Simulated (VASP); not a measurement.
# BaZnSbF (P4/nmm) in VASP: further runs

Aim: see how the results for BaZnSbF move with the level of theory and the settings. Levels: PBEsol, r2SCAN. Tasks: relaxation of cell and atoms, single point.

All numbers are computed with VASP 6.6.1; they aren't measurements. Logs are shortened: lines on timing, memory, paths and dates and some standing lists are left out, and cuts for length are marked.

### Step 1. The cell of the first run

The structure is tetragonal, space group P4/nmm (No. 129). Conventional cell: a = 4.438 Å, b = 4.438 Å, c = 9.779 Å, α = 90.00°, β = 90.00°, γ = 90.00°. Within 3.7 Å of Ba (site symmetry 4mm) lie 4 F at 2.66 Å and 4 Sb at 3.62 Å. Zn (site symmetry -4m2) has 4 Sb at 2.75 Å and 4 Zn at 3.14 Å within 3.6 Å. Within 3.7 Å of Sb (site symmetry 4mm) lie 4 Zn at 2.75 Å and 4 Ba at 3.62 Å. F (site symmetry -4m2) has 4 Ba at 2.66 Å and 4 F at 3.14 Å within 3.5 Å.

### Step 2. Relaxation of cell and atoms, PBEsol

INCAR reads:

```
SYSTEM = BaZnSbF
PREC = Accurate
ENCUT = 600
EDIFF = 1E-6
ISMEAR = -1
SIGMA = 0.1
LREAL = .FALSE.
LASPH = .TRUE.
NELM = 100
ALGO = Normal
ISIF = 3
LWAVE = .FALSE.
LCHARG = .FALSE.
GGA = PS
IBRION = 2
NSW = 80
EDIFFG = -0.01
```

KPOINTS reads:

```
Automatic mesh
0
G
  7 7 4
  0 0 0
```

POSCAR reads:

```
BaZnSbF
1.0
    4.4383500000      0.0000000000      0.0000000000
    0.0000000000      4.4383500000      0.0000000000
    0.0000000000      0.0000000000      9.7789100000
Ba Zn Sb F
2 2 2 2
Direct
    0.0000000000      0.5000000000      0.3507900000
    0.5000000000      0.0000000000      0.6492100000
    0.5000000000      0.5000000000      0.0000000000
    0.0000000000      0.0000000000      0.0000000000
    0.5000000000      0.0000000000      0.1660400000
    0.0000000000      0.5000000000      0.8339600000
    0.5000000000      0.5000000000      0.5000000000
    0.0000000000      0.0000000000      0.5000000000
```

Potentials or basis: VASP PAW PBE potentials, release 64 (Ba_sv, Zn, Sb, F).

The run is started by

```
cat potpaw_PBE.64/Ba_sv/POTCAR potpaw_PBE.64/Zn/POTCAR potpaw_PBE.64/Sb/POTCAR potpaw_PBE.64/F/POTCAR > POTCAR
mpirun -np 1 vasp_std > vasp.out
```

OUTCAR:

```text
SYSTEM = BaZnSbF
   PREC = Accurate
   ENCUT = 600
   EDIFF = 1E-6
   ISMEAR = -1
   LREAL = .FALSE.
   LASPH = .TRUE.
   NELM = 100
   ISIF = 3
   GGA = PS
   IBRION = 2
   NSW = 80
   EDIFFG = -0.01

 ion  position               nearest neighbor table
   1  0.000  0.500  0.351-   7 2.66   8 2.66   8 2.66   7 2.66   5 3.62   5 3.62   5 3.62   5 3.62
                             2 4.29   2 4.29   2 4.29   2 4.29
   2  0.500  0.000  0.649-   7 2.66   8 2.66   7 2.66   8 2.66   6 3.62   6 3.62   6 3.62   6 3.62
                             1 4.29   1 4.29   1 4.29   1 4.29
   3  0.500  0.500  0.000-   5 2.75   6 2.75   5 2.75   6 2.75
   4  0.000  0.000  0.000-   5 2.75   6 2.75   6 2.75   5 2.75
   5  0.500  0.000  0.166-   3 2.75   4 2.75   3 2.75   4 2.75   1 3.62   1 3.62   1 3.62   1 3.62

   6  0.000  0.500  0.834-   3 2.75   4 2.75   4 2.75   3 2.75   2 3.62   2 3.62   2 3.62   2 3.62

   7  0.500  0.500  0.500-   1 2.66   2 2.66   2 2.66   1 2.66
   8  0.000  0.000  0.500-   1 2.66   2 2.66   1 2.66   2 2.66

  LATTYP: Found a simple tetragonal cell.
 ALAT       =     4.4383500000
 C/A-ratio  =     2.2032759922

  Lattice vectors:

 A1 = (   4.4383500000,   0.0000000000,   0.0000000000)
 A2 = (   0.0000000000,   4.4383500000,   0.0000000000)
 A3 = (   0.0000000000,   0.0000000000,   9.7789100000)

Analysis of symmetry for initial positions (statically):
=====================================================================
 Subroutine PRICEL returns:
 Original cell was already a primitive cell.

 Routine SETGRP: Setting up the symmetry group for a
 simple tetragonal supercell.

 Subroutine GETGRP returns: Found 16 space group operations
 (whereof  8 operations were pure point group operations)
 out of a pool of 16 trial point group operations.

The static configuration has the point symmetry D_2d.
 The point group associated with its full space group is D_4h.

Analysis of symmetry for dynamics (positions and initial velocities):
=====================================================================
 Subroutine PRICEL returns:
 Original cell was already a primitive cell.

 Routine SETGRP: Setting up the symmetry group for a
 simple tetragonal supercell.

 Subroutine GETGRP returns: Found 16 space group operations
 (whereof  8 operations were pure point group operations)
 out of a pool of 16 trial point group operations.

The dynamic configuration has the point symmetry D_2d.
 The point group associated with its full space group is D_4h.

 Subroutine INISYM returns: Found 16 space group operations
 (whereof  8 operations are pure point group operations),
 and found     1 'primitive' translations

----------------------------------------------------------------------------------------

                                     Primitive cell

  volume of cell :     192.6343

  direct lattice vectors                    reciprocal lattice vectors
     4.438350000  0.000000000  0.000000000     0.225308955  0.000000000  0.000000000
     0.000000000  4.438350000  0.000000000     0.000000000  0.225308955  0.000000000
     0.000000000  0.000000000  9.778910000     0.000000000  0.000000000  0.102260886

  length of vectors
     4.438350000  4.438350000  9.778910000     0.225308955  0.225308955  0.102260886

  position of ions in fractional coordinates (direct lattice)
     0.000000000  0.500000000  0.350790000
     0.500000000  0.000000000  0.649210000
     0.500000000  0.500000000  0.000000000
     0.000000000  0.000000000  0.000000000
     0.500000000  0.000000000  0.166040000
     0.000000000  0.500000000  0.833960000
     0.500000000  0.500000000  0.500000000
     0.000000000  0.000000000  0.500000000

  ion indices of the primitive-cell ions
   primitive index   ion index
                 1           1
                 2           2
                 3           3
                 4           4
                 5           5
                 6           6
                 7           7
                 8           8

----------------------------------------------------------------------------------------

 KPOINTS: Automatic mesh

Automatic generation of k-mesh.
 Grid dimensions read from file:
 generate k-points for:    7    7    4

 Generating k-lattice:

  Cartesian coordinates                     Fractional coordinates (reciprocal lattice)
     0.032186994  0.000000000  0.000000000     0.142857143  0.000000000  0.000000000
     0.000000000  0.032186994  0.000000000     0.000000000  0.142857143  0.000000000
     0.000000000  0.000000000  0.025565221     0.000000000  0.000000000  0.250000000

  Length of vectors
     0.032186994  0.032186994  0.025565221

  Shift w.r.t. Gamma in fractional coordinates (k-lattice)
     0.000000000  0.000000000  0.000000000

 Subroutine IBZKPT returns following result:
 ===========================================

 Found     30 irreducible k-points:

 Following reciprocal coordinates:
            Coordinates               Weight
  0.000000  0.000000  0.000000      1.000000
  0.142857  0.000000  0.000000      4.000000
  0.285714  0.000000  0.000000      4.000000
  0.428571  0.000000  0.000000      4.000000
  0.142857  0.142857  0.000000      4.000000
  0.285714  0.142857  0.000000      8.000000
[... 16 lines left out ...]
  0.285714  0.000000  0.500000      4.000000
  0.428571  0.000000  0.500000      4.000000
 [... further k-points ...]
   k-points           NKPTS =     30   k-points in BZ     NKDIM =     30   number of bands    NBANDS=     40
   number of dos      NEDOS =    301   number of ions     NIONS =      8
   total plane-waves  NPLWV = 103680
   dimension x,y,z NGX =    36 NGY =   36 NGZ =   80
   dimension x,y,z NGXF=    72 NGYF=   72 NGZF=  160
   ions per type =               2   2   2   2
   NGX,Y,Z   is equivalent  to a cutoff of  13.48, 13.48, 13.60 a.u.
   NGXF,Y,Z  is equivalent  to a cutoff of  26.97, 26.97, 27.20 a.u.
 SYSTEM =  BaZnSbF
   PREC   = accura    normal or accurate (medium, high low for compatibility)
   ISTART =      0    job   : 0-new  1-cont  2-samecut
   ICHARG =      2    charge: 1-file 2-atom 10-const
   ISPIN  =      1    spin polarized calculation?
   LNONCOLLINEAR =      F non collinear calculations
   LSORBIT =      F    spin-orbit coupling
   LASPH  =      T    aspherical Exc in radial PAW
   ENCUT  =  600.0 eV  44.10 Ry    6.64 a.u.   8.86  8.86 19.53*2*pi/ulx,y,z
   NELM   =    100;   NELMIN=  2; NELMDL= -5     # of ELM steps
   EDIFF  = 0.1E-05   stopping-criterion for ELM
   LREAL  =      F    real-space projection
   EDIFFG = -.1E-01   stopping-criterion for IOM
   NSW    =     80    number of steps for IOM
   IBRION =      2    ionic relax: 0-MD 1-quasi-New 2-CG
   NFREE  =      1    steps in history (QN), initial steepest desc. (CG)
   ISIF   =      3    stress and relaxation
   ISYM   =      2    0-nonsym 1-usesym 2-fastsym
   POTIM  = 0.5000    time-step for ionic-motion
   TEBEG  =    0.0;   TEEND  =   0.0 temperature during run
   PSTRESS=    0.0 pullay stress
   NELECT =      68.0000    total number of electrons
   NUPDOWN=      -1.0000    fix difference up-down
   EMIN   =  10.00;   EMAX   =-10.00  energy-range for DOS
   EFERMI =   0.00;   METHOD = LEGACY
   ISMEAR =    -1;   SIGMA  =   0.10  broadening in eV -4-tet -1-fermi 0-gaus
   EFERMI_NEDOS =   21; number of points for ismear=-14 and -15
   IALGO  =     38    algorithm
   IMIX   =      4    mixing-type and parameters
     AMIX     =   0.40;   BMIX     =  1.00
     AMIX_MAG =   1.60;   BMIX_MAG =  1.00
  volume/ion in A,a.u.               =      24.08       162.50
  Fermi-wavevector in a.u.,A,eV,Ry     =   1.157000  2.186413 18.213419  1.338649
  Thomas-Fermi vector in A             =   2.293615
   LORBIT       =      0    0 simple, 1 ext, 2 COOP (PROOUT), +10 PAW based schemes
   GGA     = PS    functional components
   LHFCALC =     F    Hartree Fock is set to
   AEXX    =    0.0000 exact exchange contribution
   IVDW    =     0    specifies the selected vdW correction
   LEPSILON=     F    determine dielectric tensor
   LRPA    =     F    only Hartree local field effects (RPA)
 conjugate gradient relaxation of ions
 non-spin polarized calculation
  energy-cutoff  :      600.00
  volume of cell :      192.63
 maximum number of plane-waves:      6454
 NGX is ok and might be reduce to    36

--------------------------------------- Ionic step        1  -------------------------------------------

 number of electron      67.9999972 magnetization

 Free energy of the ion-electron system (eV)
  ---------------------------------------------------
  ext. energy  EPLUGINS =         0.00000000
  ---------------------------------------------------
  free energy    TOTEN  =       -34.75929245 eV

  energy without entropy =      -34.73748983  energy(sigma->0) =      -34.74839114

 E-fermi :   4.0163     XC(G=0):  -9.6361

 val. band max:        3.9382851857   @ k =   0.0000   0.0000   0.0000
 cond. band min:       4.1849822206   @ k =   0.1429   0.0000   0.0000
 fundamental gap:      0.2466970350
 Fermi energy:         4.0163188932

 k-point     1 :       0.0000    0.0000    0.0000
  band No.  band energies     occupation
      1     -24.1264      2.00000
      2     -23.9524      2.00000
      3     -19.9981      2.00000
      4     -19.9721      2.00000
      5      -9.3250      2.00000
      6      -9.3250      2.00000
[... 1021 lines left out ...]
     39       6.8574      0.00000
     40       7.2946      0.00000

 [... further k-points ...]

------------------------ aborting loop because EDIFF is reached ----------------------------------------

  FORCE on cell =-STRESS in cart. coord.  units (eV):
  Direction    XX          YY          ZZ          XY          YZ          ZX
  --------------------------------------------------------------------------------------
  -------------------------------------------------------------------------------------
  Total       -1.0168204     -1.0168204     -1.1221609      0.0000000      0.0000000     -0.0000000
  in kB       -8.4570969     -8.4570969     -9.3332341      0.0000000      0.0000000     -0.0000000
  external PRESSURE =      -8.7491426 kB  Pullay stress =       0.0000000 kB
[... 237 lines left out ...]
  energy  without entropy=      -34.7505716622  energy(sigma->0) =      -34.76142859

--------------------------------------- Ionic step        7  -------------------------------------------

 number of electron      67.9999963 magnetization

 Free energy of the ion-electron system (eV)
  ---------------------------------------------------
  ext. energy  EPLUGINS =         0.00000000
  ---------------------------------------------------
  free energy    TOTEN  =       -34.77238661 eV

  energy without entropy =      -34.75056096  energy(sigma->0) =      -34.76147379

 E-fermi :   4.1336     XC(G=0):  -9.7325

 val. band max:        4.0660765063   @ k =   0.0000   0.0000   0.0000
 cond. band min:       4.2940555874   @ k =   0.1429   0.0000   0.0000
 fundamental gap:      0.2279790811
 Fermi energy:         4.1336418151

 k-point     1 :       0.0000    0.0000    0.0000
  band No.  band energies     occupation
      1     -23.9194      2.00000
      2     -23.7411      2.00000
      3     -19.8094      2.00000
      4     -19.7790      2.00000
      5      -9.1190      2.00000
      6      -9.1190      2.00000
[... 1021 lines left out ...]
     39       6.9803      0.00000
     40       7.3467      0.00000

 [... further k-points ...]

------------------------ aborting loop because EDIFF is reached ----------------------------------------

  FORCE on cell =-STRESS in cart. coord.  units (eV):
  Direction    XX          YY          ZZ          XY          YZ          ZX
  --------------------------------------------------------------------------------------
  -------------------------------------------------------------------------------------
  Total        0.0434276      0.0434276     -0.0496197      0.0000000      0.0000000      0.0000000
  in kB        0.3687831      0.3687831     -0.4213656      0.0000000      0.0000000      0.0000000
  external PRESSURE =       0.1054002 kB  Pullay stress =       0.0000000 kB
[... 23 lines left out ...]
  FREE ENERGIE OF THE ION-ELECTRON SYSTEM (eV)
  ---------------------------------------------------
  free  energy   TOTEN  =       -34.7723866100 eV

  energy  without entropy=      -34.7505609602  energy(sigma->0) =      -34.76147379

 reached required accuracy - stopping structural energy minimisation
```

Wall time 33 min (1 thread of AMD EPYC 7R13, shared host); peak memory 0.53 GiB.

What came out:

- Free energy: -34.7724 eV
- Relaxed volume: 23.58 Å³/atom
- Relaxed cell: a = 4.416 Å, b = 4.416 Å, c = 9.677 Å, α = 90.00°, β = 90.00°, γ = 90.00°
- Space group after relaxing (to 0.1 Å): P4/nmm (No. 129)
- Energy gained by relaxing: 1.6 meV/atom
- Ionic steps: 7
- Pressure after relaxing: 0.0 GPa
- Largest force after relaxing: 0.008 eV/Å
- Band gap on the k mesh: zero (bands 34 and 35 overlap by 0.02 eV)

Forces in eV/Å, atoms in the order of the input:
```
Ba   0.000  0.000  0.007
Ba   0.000  0.000 -0.007
Zn   0.000  0.000  0.000
Zn   0.000  0.000  0.000
Sb   0.000  0.000  0.008
Sb   0.000  0.000 -0.008
F    0.000  0.000  0.000
F    0.000  0.000  0.000
```

Stress tensor (GPa, compression positive):
```
 0.04  0.00  0.00
 0.00  0.04  0.00
 0.00  0.00 -0.04
```

Step by step:
| step | energy change (eV) | largest force (eV/Å) | pressure (GPa) | volume (Å³) |
| --- | --- | --- | --- | --- |
| 1 | 0.0000 | 0.0861 | -0.87 | 192.63 |
| 2 | -0.0096 | 0.1407 | 0.17 | 188.99 |
| 3 | -0.0097 | 0.1351 | 0.03 | 189.38 |
| 4 | -0.0115 | 0.0864 | 0.01 | 189.18 |
| 5 | -0.0130 | 0.0077 | -0.02 | 188.83 |
| 6 | -0.0130 | 0.0108 | -0.02 | 188.78 |
| 7 | -0.0131 | 0.0076 | 0.01 | 188.67 |

Final structure:
```xyz
8
Lattice="4.4155 0.0000 0.0000 0.0000 4.4155 0.0000 0.0000 0.0000 9.6771" Properties=species:S:1:pos:R:3 pbc="T T T"
Ba    4.4155    2.2078    3.3707
Ba    2.2078    0.0000    6.3064
Zn    2.2078    2.2078    9.6771
Zn    0.0000    0.0000    0.0000
Sb    2.2078    0.0000    1.6116
Sb    4.4155    2.2078    8.0654
F     2.2078    2.2078    4.8385
F     0.0000    0.0000    4.8385
```

Caveat: semilocal functionals underestimate gaps, and a narrow one can read as zero; the PAW data sets were made with another functional, which shifts forces and pressure a little; spin-orbit coupling is left out, which moves the levels of the heavy elements.

### Step 3. Single point, r2SCAN

This run uses another cell than the first one, of 24.20 Å³/atom.

POSCAR reads:

```
BaZnSbF
1.0
    4.4496806000      0.0000000000      0.0000000000
    0.0000000000      4.4496806000      0.0000000000
    0.0000000000      0.0000000000      9.7786159000
Ba Zn Sb F
2 2 2 2
Direct
    0.0000000000      0.5000000000      0.3508063600
    0.5000000000      0.0000000000      0.6491936400
    0.5000000000      0.5000000000      0.0000000000
    0.0000000000      0.0000000000      0.0000000000
    0.5000000000      0.0000000000      0.1649823500
    0.0000000000      0.5000000000      0.8350176500
    0.5000000000      0.5000000000      0.5000000000
    0.0000000000      0.0000000000      0.5000000000
```

INCAR.step1 reads:

```
ALGO = Normal
EDIFF = 1E-4
ENCUT = 520
GGA = PE
ISMEAR = -1
LASPH = True
LCHARG = False
LREAL = False
LWAVE = True
NBANDS = 44
NELM = 80
PREC = Accurate
SIGMA = 0.1
```

INCAR.step2 reads:

```
ALGO = Normal
EDIFF = 1E-6
ENCUT = 520
ISIF = 2
ISMEAR = -1
ISTART = 1
LASPH = True
LCHARG = True
LELF = True
LMIXTAU = True
LREAL = False
LVHAR = True
LWAVE = False
METAGGA = R2SCAN
NBANDS = 44
NELM = 80
PREC = Accurate
SIGMA = 0.1
```

KPOINTS reads:

```
k-points
0
Gamma
  8 8 4
```

Potentials or basis: VASP PAW PBE potentials, release 64 (Ba_sv, Zn, Sb, F).

The run is started by

```
cat potpaw_PBE.64/Ba_sv/POTCAR potpaw_PBE.64/Zn/POTCAR potpaw_PBE.64/Sb/POTCAR potpaw_PBE.64/F/POTCAR > POTCAR
cp INCAR.step1 INCAR
mpirun -np 1 vasp_std > vasp.out
cp INCAR.step2 INCAR
mpirun -np 1 vasp_std > vasp.out
```

It took 36 min on 1 thread of AMD EPYC (Zen 3), shared host; peak memory 0.57 GiB.

The run converged. Its results:

* Free energy: -144.1249 eV
* Pressure: 0.6 GPa
* Largest force: 0.097 eV/Å
* Band gap on the k mesh: zero (bands 34 and 35 overlap by 0.01 eV)

Forces in eV/Å, atoms in the order of the input:
```
Ba   0.000  0.000 -0.097
Ba   0.000  0.000  0.097
Zn   0.000  0.000  0.000
Zn   0.000  0.000  0.000
Sb   0.000  0.000 -0.005
Sb   0.000  0.000  0.005
F    0.000  0.000  0.000
F    0.000  0.000  0.000
```

Levels at points of the mesh, in eV from the Fermi level:
| k point | band 31 | band 32 | band 33 | band 34 | band 35 | band 36 | band 37 | band 38 |
| --- | --- | --- | --- | --- | --- | --- | --- | --- |
| (0.00, 0.00, 0.00) | -2.26 | -0.92 | -0.39 | -0.12 | -0.12 | 1.41 | 2.19 | 2.45 |
| (0.50, 0.00, 0.00) | -1.53 | -1.53 | -0.99 | -0.99 | 1.67 | 1.67 | 2.52 | 2.52 |
| (0.50, 0.50, 0.00) | -2.80 | -2.80 | -2.68 | -2.68 | 1.91 | 1.91 | 2.09 | 2.09 |
| (0.00, 0.00, 0.50) | -2.25 | -1.22 | -0.34 | -0.13 | -0.13 | 1.57 | 1.71 | 2.96 |
| (0.50, 0.00, 0.50) | -1.44 | -1.44 | -0.99 | -0.99 | 1.72 | 1.72 | 2.61 | 2.61 |
| (0.50, 0.50, 0.50) | -2.81 | -2.81 | -2.67 | -2.67 | 2.12 | 2.12 | 2.35 | 2.35 |

Caveat: semilocal functionals underestimate gaps, and a narrow one can read as zero; the PAW data sets were made with another functional, which shifts forces and pressure a little; spin-orbit coupling is left out, which moves the levels of the heavy elements.

(Part 1 of 2 ends here.)

The gap in the log of VASP goes by the Fermi energy; the results here count the filled bands.